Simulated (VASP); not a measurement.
A run of VASP 6.6.1:

Contents of INCAR:

```
PREC = Accurate
ENCUT = 520
EDIFF = 1E-6
ISMEAR = 0
SIGMA = 0.1
LREAL = False
LASPH = True
NELM = 60
ALGO = Normal
ISIF = 2
LWAVE = False
LCHARG = True
GGA = PE
LELF = True
LVHAR = True
NBANDS = 18
```

Contents of KPOINTS:

```
Automatic mesh
0
Gamma
  6 6 2
```

Contents of POSCAR:

```
Mg3Si2N
1.0
    3.1579732400      0.0000000000      0.0000000000
    0.0000000000      3.1579732400      0.0000000000
    0.0000000000      0.0000000000     10.5564967100
Mg Si N
3 2 1
Direct
    0.0000000000      0.0000000000      0.0000000000
    0.0000000000      0.0000000000      0.7145522800
    0.0000000000      0.0000000000      0.2854477200
    0.5000000000      0.5000000000      0.8473602500
    0.5000000000      0.5000000000      0.1526397500
    0.5000000000      0.5000000000      0.5000000000
```

Potentials or basis: VASP PAW PBE potentials, release 64 (Mg, Si, N).

The run is started by

```bash
$ cat potpaw_PBE.64/Mg/POTCAR potpaw_PBE.64/Si/POTCAR potpaw_PBE.64/N/POTCAR > POTCAR
$ mpirun -np 1 vasp_std > vasp.out
```

Hardware: 1 thread of AMD EPYC 9R45 96-Core Processor (Zen 5), on a shared host.

How long does it take, and how much memory?

Run time: 22 s on 1 thread of AMD EPYC 9R45 96-Core Processor (Zen 5) (shared host), peak memory 0.18 GiB. Counts: scf iterations 16, k points 20.
